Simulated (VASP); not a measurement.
# AlAs in VASP: a series of runs

Runs on AlAs. Level: PBE+D3(BJ). Tasks: single point.

Program: VASP 6.6.1. These are calculated values, not measurements. Logs are shortened: lines on timing, memory, paths and dates and some standing lists are left out, and cuts for length are marked.

### 1 The cell of the first run

The cell holds a slab with vacuum, 4 atoms: a = 4.038 Å, b = 4.038 Å, c = 18.417 Å, α = 90.00°, β = 90.00°, γ = 120.00°.

### 2 Single point, PBE+D3(BJ) (layers slid over each other, then relaxed in part)

INCAR reads:

```
PREC     = Accurate       # precision mode
ENCUT    = 400            # plane-wave cutoff, eV
EDIFF    = 1E-6           # SCF threshold, eV
ISMEAR   = 0              # smearing method
SIGMA    = 0.05           # smearing width, eV
LREAL    = F              # projectors in reciprocal space
LASPH    = T              # aspherical terms in the spheres
NELM     = 120            # most SCF steps
ALGO     = Normal         # electronic algorithm
ISIF     = 2              # what is computed and relaxed
LWAVE    = F              # write WAVECAR
LCHARG   = T              # write CHGCAR
LDIPOL   = T            
IDIPOL   = 3            
DIPOL    = 0.5 0.5 0.339
GGA      = PE             # functional
IVDW     = 12             # dispersion correction
LELF     = T              # ELF
LVHAR    = T            
LVACPOTAV= T            
NBANDS   = 16             # bands
GGA_COMPAT= F            
NELMDL   = -8
```

KPOINTS reads:

```
regular mesh
0
Gamma
  9 9 1
```

POSCAR reads:

```
AlAs
1.0
    4.0381638297      0.0000000000      0.0000000000
   -2.0190819148      3.4971524611      0.0000000000
    0.0000000000      0.0000000000     18.4172773816
Al As
2 2
Direct
    0.3333333333      0.6666666667      0.2859881272
    0.6666666667      0.5000000000      0.3919809206
    0.6666666667      0.3333333333      0.2443357890
    0.3333333333      0.8333333333      0.4336321351
```

Potentials or basis: VASP PAW PBE potentials, release 64 (Al, As).

Launch:

```
cat potpaw_PBE.64/Al/POTCAR potpaw_PBE.64/As/POTCAR > POTCAR
mpirun -np 1 vasp_std > vasp.out
```

OUTCAR:

```text
PREC = Accurate
   ENCUT = 400
   EDIFF = 1E-6
   ISMEAR = 0
   LREAL = F
   LASPH = T
   NELM = 120
   ISIF = 2
   GGA = PE
   IVDW = 12
   NELMDL = -8
 IVDW          = 12

 ion  position               nearest neighbor table
   1  0.333  0.667  0.286-   3 2.45   3 2.45   3 2.45   2 2.64   4 2.80   2 3.11
   2  0.667  0.500  0.392-   4 2.45   4 2.45   4 2.45   1 2.64   3 2.80   1 3.11
   3  0.667  0.333  0.244-   1 2.45   1 2.45   1 2.45   2 2.80
   4  0.333  0.833  0.434-   2 2.45   2 2.45   2 2.45   1 2.80

  LATTYP: Found a hexagonal cell.
 ALAT       =     4.0381638297
 C/A-ratio  =     4.5608049000

  Lattice vectors:

 A1 = (   4.0381638297,   0.0000000000,   0.0000000000)
 A2 = (  -2.0190819148,   3.4971524611,   0.0000000000)
 A3 = (   0.0000000000,   0.0000000000,  18.4172773816)

Analysis of symmetry for initial positions (statically):
=====================================================================
 Subroutine PRICEL returns:
 Original cell was already a primitive cell.

 Routine SETGRP: Setting up the symmetry group for a
 hexagonal supercell.

 Subroutine GETGRP returns: Found  2 space group operations
 (whereof  1 operations were pure point group operations)
 out of a pool of 24 trial point group operations.

The static configuration has the point symmetry C_1 .
 The point group associated with its full space group is S_2 .

Analysis of symmetry for dynamics (positions and initial velocities):
=====================================================================
 Subroutine PRICEL returns:
 Original cell was already a primitive cell.

 Routine SETGRP: Setting up the symmetry group for a
 hexagonal supercell.

 Subroutine GETGRP returns: Found  2 space group operations
 (whereof  1 operations were pure point group operations)
 out of a pool of 24 trial point group operations.

The dynamic configuration has the point symmetry C_1 .
 The point group associated with its full space group is S_2 .

 Subroutine INISYM returns: Found  2 space group operations
 (whereof  1 operations are pure point group operations),
 and found     1 'primitive' translations

----------------------------------------------------------------------------------------

                                     Primitive cell

  volume of cell :     260.0902

  direct lattice vectors                    reciprocal lattice vectors
     4.038163830  0.000000000  0.000000000     0.247637303  0.142973464  0.000000000
    -2.019081915  3.497152461  0.000000000     0.000000000  0.285946927  0.000000000
     0.000000000  0.000000000 18.417277382     0.000000000  0.000000000  0.054296842

  length of vectors
     4.038163830  4.038163830 18.417277382     0.285946927  0.285946927  0.054296842

  position of ions in fractional coordinates (direct lattice)
     0.333333333  0.666666667  0.285988127
     0.666666667  0.500000000  0.391980921
     0.666666667  0.333333333  0.244335789
     0.333333333  0.833333333  0.433632135

  ion indices of the primitive-cell ions
   primitive index   ion index
                 1           1
                 2           2
                 3           3
                 4           4

----------------------------------------------------------------------------------------

 KPOINTS: regular mesh

Automatic generation of k-mesh.
 Grid dimensions read from file:
 generate k-points for:    9    9    1

 Generating k-lattice:

  Cartesian coordinates                     Fractional coordinates (reciprocal lattice)
     0.027515256  0.015885940  0.000000000     0.111111111  0.000000000  0.000000000
     0.000000000  0.031771881  0.000000000     0.000000000  0.111111111  0.000000000
     0.000000000  0.000000000  0.054296842     0.000000000  0.000000000  1.000000000

  Length of vectors
     0.031771881  0.031771881  0.054296842

  Shift w.r.t. Gamma in fractional coordinates (k-lattice)
     0.000000000  0.000000000  0.000000000

 Subroutine IBZKPT returns following result:
 ===========================================

 Found     41 irreducible k-points:

 Following reciprocal coordinates:
            Coordinates               Weight
  0.000000  0.000000  0.000000      1.000000
  0.111111  0.000000  0.000000      2.000000
  0.000000  0.111111  0.000000      2.000000
 -0.111111  0.111111  0.000000      2.000000
  0.222222  0.000000  0.000000      2.000000
  0.000000  0.222222  0.000000      2.000000
[... 16 lines left out ...]
  0.333333  0.111111  0.000000      2.000000
 -0.111111  0.444444  0.000000      2.000000
 [... further k-points ...]
   k-points           NKPTS =     41   k-points in BZ     NKDIM =     41   number of bands    NBANDS=     16
   number of dos      NEDOS =    301   number of ions     NIONS =      4
   total plane-waves  NPLWV =  94080
   dimension x,y,z NGX =    28 NGY =   28 NGZ =  120
   dimension x,y,z NGXF=    56 NGYF=   56 NGZF=  240
   ions per type =               2   2
   NGX,Y,Z   is equivalent  to a cutoff of  11.53, 11.53, 10.83 a.u.
   NGXF,Y,Z  is equivalent  to a cutoff of  23.05, 23.05, 21.66 a.u.
 SYSTEM =  unknown system
   PREC   = accura    normal or accurate (medium, high low for compatibility)
   ISTART =      0    job   : 0-new  1-cont  2-samecut
   ICHARG =      2    charge: 1-file 2-atom 10-const
   ISPIN  =      1    spin polarized calculation?
   LNONCOLLINEAR =      F non collinear calculations
   LSORBIT =      F    spin-orbit coupling
   LASPH  =      T    aspherical Exc in radial PAW
   ENCUT  =  400.0 eV  29.40 Ry    5.42 a.u.   6.59  6.59 30.03*2*pi/ulx,y,z
   NELM   =    120;   NELMIN=  2; NELMDL= -8     # of ELM steps
   EDIFF  = 0.1E-05   stopping-criterion for ELM
   LREAL  =      F    real-space projection
   EDIFFG = 0.1E-04   stopping-criterion for IOM
   NSW    =      0    number of steps for IOM
   IBRION =     -1    ionic relax: 0-MD 1-quasi-New 2-CG
   NFREE  =      0    steps in history (QN), initial steepest desc. (CG)
   ISIF   =      2    stress and relaxation
   ISYM   =      2    0-nonsym 1-usesym 2-fastsym
   POTIM  = 0.5000    time-step for ionic-motion
   TEBEG  =    0.0;   TEEND  =   0.0 temperature during run
   PSTRESS=    0.0 pullay stress
   NELECT =      16.0000    total number of electrons
   NUPDOWN=      -1.0000    fix difference up-down
   EMIN   =  10.00;   EMAX   =-10.00  energy-range for DOS
   EFERMI =   0.00;   METHOD = LEGACY
   ISMEAR =     0;   SIGMA  =   0.05  broadening in eV -4-tet -1-fermi 0-gaus
   EFERMI_NEDOS =   21; number of points for ismear=-14 and -15
   IALGO  =     38    algorithm
   IMIX   =      4    mixing-type and parameters
     AMIX     =   0.40;   BMIX     =  1.00
     AMIX_MAG =   1.60;   BMIX_MAG =  1.00
  volume/ion in A,a.u.               =      65.02       438.79
  Fermi-wavevector in a.u.,A,eV,Ry     =   0.646259  1.221253  5.682489  0.417651
  Thomas-Fermi vector in A             =   1.714184
   LORBIT       =      0    0 simple, 1 ext, 2 COOP (PROOUT), +10 PAW based schemes
   GGA     = PE    functional components
   LHFCALC =     F    Hartree Fock is set to
   AEXX    =    0.0000 exact exchange contribution
   IVDW    =    12    specifies the selected vdW correction
   LEPSILON=     F    determine dielectric tensor
   LRPA    =     F    only Hartree local field effects (RPA)
 non-spin polarized calculation
 Gauss-broadening in eV      SIGMA  =   0.05
  energy-cutoff  :      400.00
  volume of cell :      260.09
 maximum number of plane-waves:      4789
   NGX = 13   NGY = 13   NGZ = 61

 dipolmoment           0.000000      0.000000     -0.000017 electrons x Angstroem

 number of electron      16.0000000 magnetization

 dipolmoment           0.000000      0.000000      0.000118 electrons x Angstroem

 Free energy of the ion-electron system (eV)
  ---------------------------------------------------
  ext. energy  EPLUGINS =         0.00000000
  ---------------------------------------------------
  free energy    TOTEN  =       -17.76451672 eV

  energy without entropy =      -17.76451672  energy(sigma->0) =      -17.76451672

 E-fermi :  -1.9638     XC(G=0):  -3.7701

 val. band max:       -2.2327217549   @ k =   0.0000   0.0000   0.0000
 cond. band min:      -0.9859986857   @ k =   0.0000   0.4444   0.0000
 fundamental gap:      1.2467230692
 Fermi energy:        -1.9637860948

 k-point     1 :       0.0000    0.0000    0.0000
  band No.  band energies     occupation
      1     -13.8626      2.00000
      2     -12.7801      2.00000
      3      -6.5961      2.00000
      4      -3.1337      2.00000
      5      -3.0411      2.00000
      6      -3.0248      2.00000
[... 8 lines left out ...]
     15       2.9790      0.00000
     16       3.2744      0.00000

 k-point     2 :       0.1111    0.0000    0.0000
  band No.  band energies     occupation
      1     -13.7558      2.00000
      2     -12.6967      2.00000
      3      -6.5334      2.00000
      4      -4.1920      2.00000
      5      -3.3294      2.00000
      6      -3.1304      2.00000
[... 8 lines left out ...]
     15       3.0871      0.00000
     16       3.3439      0.00000

 k-point     3 :       0.0000    0.1111    0.0000
  band No.  band energies     occupation
      1     -13.7543      2.00000
      2     -12.6987      2.00000
      3      -6.5590      2.00000
      4      -4.1251      2.00000
      5      -3.3931      2.00000
      6      -3.2017      2.00000
[... 8 lines left out ...]
     15       2.8695      0.00000
     16       3.3486      0.00000
[... 362 lines left out ...]
 k-point    23 :       0.3333    0.1111    0.0000
  band No.  band energies     occupation
      1     -12.7164      2.00000
      2     -12.0886      2.00000
      3      -7.2971      2.00000
      4      -6.9804      2.00000
      5      -5.0116      2.00000
      6      -4.3555      2.00000
[... 8 lines left out ...]
     15       4.4185      0.00000
     16       5.1687      0.00000

 k-point    24 :      -0.1111    0.4444    0.0000
  band No.  band energies     occupation
      1     -12.6775      2.00000
      2     -12.1243      2.00000
      3      -7.6082      2.00000
      4      -6.7424      2.00000
      5      -4.8416      2.00000
      6      -4.3432      2.00000
[... 8 lines left out ...]
     15       4.6756      0.00000
     16       5.0369      0.00000

 [... further k-points ...]

------------------------ aborting loop because EDIFF is reached ----------------------------------------

 Edisp (eV)   -0.89230

 E8    (eV) :    -0.4101

  FORCE on cell =-STRESS in cart. coord.  units (eV):
  Direction    XX          YY          ZZ          XY          YZ          ZX
  --------------------------------------------------------------------------------------
  -------------------------------------------------------------------------------------
  Total      -0.51080    -0.61859     0.04961     0.20643    -2.07507     1.47837
  in kB      -3.14659    -3.81056     0.30560     1.27161   -12.78262     9.10688
  external pressure =       -2.22 kB  Pullay stress =        0.00 kB

 VOLUME and BASIS-vectors are now :
 -----------------------------------------------------------------------------
  energy-cutoff  :      400.00
  volume of cell :      260.09
      direct lattice vectors                 reciprocal lattice vectors
     4.038163830  0.000000000  0.000000000     0.247637303  0.142973464  0.000000000
    -2.019081915  3.497152461  0.000000000     0.000000000  0.285946927  0.000000000
     0.000000000  0.000000000 18.417277382     0.000000000  0.000000000  0.054296842

 POSITION                                       TOTAL-FORCE (eV/Angst)
 -----------------------------------------------------------------------------------
     -0.00000      2.33143      5.26712        -0.658442      0.512380      0.008777
      1.68257      1.74858      7.21922         0.658442     -0.512380     -0.008777
      2.01908      1.16572      4.50000        -0.055373      0.308319     -0.025729
     -0.33651      2.91429      7.98632         0.055373     -0.308319      0.025729
 -----------------------------------------------------------------------------------
    total drift:                                0.000030     -0.000029      0.008415

  FREE ENERGIE OF THE ION-ELECTRON SYSTEM (eV)
  ---------------------------------------------------
  free  energy   TOTEN  =       -18.6568167479 eV

  energy  without entropy=      -18.6568167479  energy(sigma->0) =      -18.65681675

 vacuum level on the upper side and lower side of the slab         3.241         3.239
```

It took 2.9 min on 1 thread of Intel Xeon 8481C, shared host; peak memory 0.35 GiB.

Results:

```yaml
Free_energy: -18.6568 eV
Largest_force: 0.834 eV/Å
Band_gap_on_the_k_mesh: 1.25 eV (least direct gap 1.67 eV)
Dispersion_energy_per_atom: -0.223 eV
```

Forces on the atoms (eV/Å):
```
Al  -0.658  0.512  0.009
Al   0.658 -0.512 -0.009
As  -0.055  0.308 -0.026
As   0.055 -0.308  0.026
```

Caveat: the cell differs from its parent crystal (layers slid over each other, then relaxed in part).

### 3 Single point, PBE+D3(BJ) (layers slid over each other, then relaxed in part)

INCAR reads:

```
ALGO = Normal
DIPOL = 0.5 0.5 0.346
EDIFF = 1E-6
ENCUT = 400
GGA = PE
GGA_COMPAT = False
IDIPOL = 3
ISIF = 2
ISMEAR = 0
IVDW = 12
LASPH = True
LCHARG = False
LDIPOL = True
LREAL = False
LWAVE = False
NBANDS = 16
NELM = 120
NELMDL = -8
PREC = Accurate
SIGMA = 0.05
```

KPOINTS reads:

```
k-points
0
Gamma
  9 9 1
```

POSCAR reads:

```
AlAs
1.0
    4.0381638297      0.0000000000      0.0000000000
   -2.0190819148      3.4971524611      0.0000000000
    0.0000000000      0.0000000000     18.4172773816
Al As
2 2
Direct
    0.3333333333      0.6666666667      0.2816573753
    0.6666666667      0.6666666667      0.4094186008
    0.6666666667      0.3333333333      0.2443357890
    0.3333333333      1.0000000000      0.4467490815
```

Potentials or basis: VASP PAW PBE potentials, release 64 (Al, As).

Launch:

```
cat potpaw_PBE.64/Al/POTCAR potpaw_PBE.64/As/POTCAR > POTCAR
mpirun -np 1 vasp_std > vasp.out
```

Wall time 2.8 min (1 thread of Intel Xeon (Emerald Rapids), shared host); peak memory 0.35 GiB.

Results (log left out):

| Item | Value |
| --- | --- |
| Free energy | -17.8804 eV |
| Largest force | 0.593 eV/Å |
| Band gap on the k mesh | 0.20 eV (least direct gap 0.26 eV) |
| Dispersion energy per atom | -0.214 eV |

Forces in eV/Å, atoms in the order of the input:
```
Al  -0.420  0.221  0.014
Al   0.420 -0.221 -0.014
As  -0.103  0.584 -0.016
As   0.103 -0.584  0.016
```

Levels at points of the mesh, in eV from the valence-band top:
```tsv
k point	band 5	band 6	band 7	band 8	band 9	band 10	band 11	band 12
(0.00, 0.00, 0.00)	-0.81	-0.81	-0.62	-0.51	1.28	1.93	3.63	3.74
```

Caveat: the cell differs from its parent crystal (layers slid over each other, then relaxed in part); semilocal functionals underestimate gaps, and a narrow one can read as zero.

### 4 Single point, PBE+D3(BJ) (layers slid over each other, then relaxed in part)

INCAR reads:

```
SYSTEM = AlAs
PREC = Accurate ; ENCUT = 400
EDIFF = 1E-6 ; ISMEAR = 0
SIGMA = 0.05 ; LREAL = .FALSE.
LASPH = .TRUE. ; NELM = 120
ALGO = Normal ; ISIF = 2
LWAVE = .FALSE. ; LCHARG = .TRUE.
LDIPOL = .TRUE. ; IDIPOL = 3
DIPOL = 0.5 0.5 0.358 ; GGA = PE
IVDW = 12 ; LELF = .TRUE.
LVHAR = .TRUE. ; LVACPOTAV = .TRUE.
NBANDS = 16 ; GGA_COMPAT = .FALSE.
NELMDL = -8
```

KPOINTS reads:

```
regular mesh
0
G
  9 9 1
  0 0 0
```

POSCAR reads:

```
AlAs
1.0
    4.0381638297      0.0000000000      0.0000000000
   -2.0190819148      3.4971524611      0.0000000000
    0.0000000000      0.0000000000     18.4172773816
Al As
2 2
Direct
    0.3333333333      0.6666666667      0.2773852496
    0.8333333333      1.0000000000      0.4376490220
    0.6666666667      0.3333333333      0.2443357890
    0.5000000000      1.3333333333      0.4707281515
```

Launch:

```
cat potpaw_PBE.64/Al/POTCAR potpaw_PBE.64/As/POTCAR > POTCAR
mpirun -np 1 vasp_std > vasp.out
```

Run time: 5.9 min. Hardware: 1 thread of Intel Xeon 8481C, shared host; peak memory 0.35 GiB.

The run converged. Its results:

| Property | Result |
| --- | --- |
| Free energy | -17.5180 eV |
| Largest force | 0.351 eV/Å |
| Band gap on the k mesh | 0.39 eV (least direct gap 0.46 eV) |
| Dispersion energy per atom | -0.197 eV |

Forces in eV/Å, atoms in the order of the input:
```
Al  -0.007 -0.069  0.013
Al   0.007  0.069 -0.012
As   0.350 -0.008 -0.014
As  -0.350  0.008  0.012
```

Levels at points of the mesh, in eV from the valence-band top:
| k point | band 6 | band 7 | band 8 | band 9 | band 10 | band 11 |
| --- | --- | --- | --- | --- | --- | --- |
| (0.00, 0.00, 0.00) | -0.73 | -0.70 | -0.64 | 1.24 | 1.95 | 3.52 |

Caveat: the cell differs from its parent crystal (layers slid over each other, then relaxed in part); semilocal functionals underestimate gaps, and a narrow one can read as zero.

### 5 Summary

| cell | gap on the mesh (eV) | largest force (eV/Å) |
| --- | --- | --- |
| as given, atomic positions A | 1.25 | 0.83 |
| as given, atomic positions B | 0.20 | 0.59 |
| as given, atomic positions C | 0.39 | 0.35 |

Alike in all rows: task single point; level PBE+D3(BJ); potentials or basis VASP PAW PBE potentials, release 64 (Al, As); no spin polarisation; k mesh 9 × 9 × 1; cutoff (eV) 400; smearing gaussian 0.05 eV.

Caveats: semilocal functionals underestimate gaps, and a narrow one can read as zero (at least some runs).

Absolute energies hang on the potentials; compare differences alone.
